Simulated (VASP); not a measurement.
Set up this calculation in VASP 6.6.1, as the native input.

```yaml
Task: single point
Functional: LDA
Potentials_or_basis: VASP PAW LDA potentials, release 64 (Ti_sv)
Cutoff: 520 eV
k_mesh: 15 × 15 × 8
Occupations: gaussian, width 0.1 eV
Spin: no spin polarisation
Dipole_correction: no
Further_INCAR_settings: ALGO = Fast; EDIFF = 1e-07; NBANDS = 19
```

The structure of Ti lies in POSCAR:

```
Ti
1.0
    2.8657446774      0.0000000000      0.0000000000
   -1.4328723387      2.4818076914      0.0000000000
    0.0000000000      0.0000000000      4.5277280831
Ti
2
Direct
    0.3333333333      0.6666666667      0.2500000000
    0.6666666667      0.3333333333      0.7500000000
```

These files were run (other wordings do the same):

INCAR

```
SYSTEM = Ti
ALGO = Fast
EDIFF = 1E-7
ENCUT = 520
ISIF = 2
ISMEAR = 0
LASPH = .TRUE.
LCHARG = .FALSE.
LREAL = .FALSE.
LWAVE = .FALSE.
NBANDS = 19
NELM = 100
PREC = Accurate
SIGMA = 0.1
```

KPOINTS

```
k-points
0
G
  15 15 8
  0 0 0
```

Potentials or basis: VASP PAW LDA potentials, release 64 (Ti_sv).

The run is started by

```bash
$ cat potpaw_LDA.64/Ti_sv/POTCAR > POTCAR
$ mpirun -np 1 vasp_std > vasp.out
```

It gave:

The pressure is -0.2 GPa. The band gap on the k mesh is zero (bands 12 and 13 overlap by 1.08 eV).

It took 5.7 min on 1 thread of Intel(R) Xeon(R) Platinum 8175M CPU @ 2.50GHz (Skylake/Cascade Lake), on a shared host, peak memory 0.19 GiB.
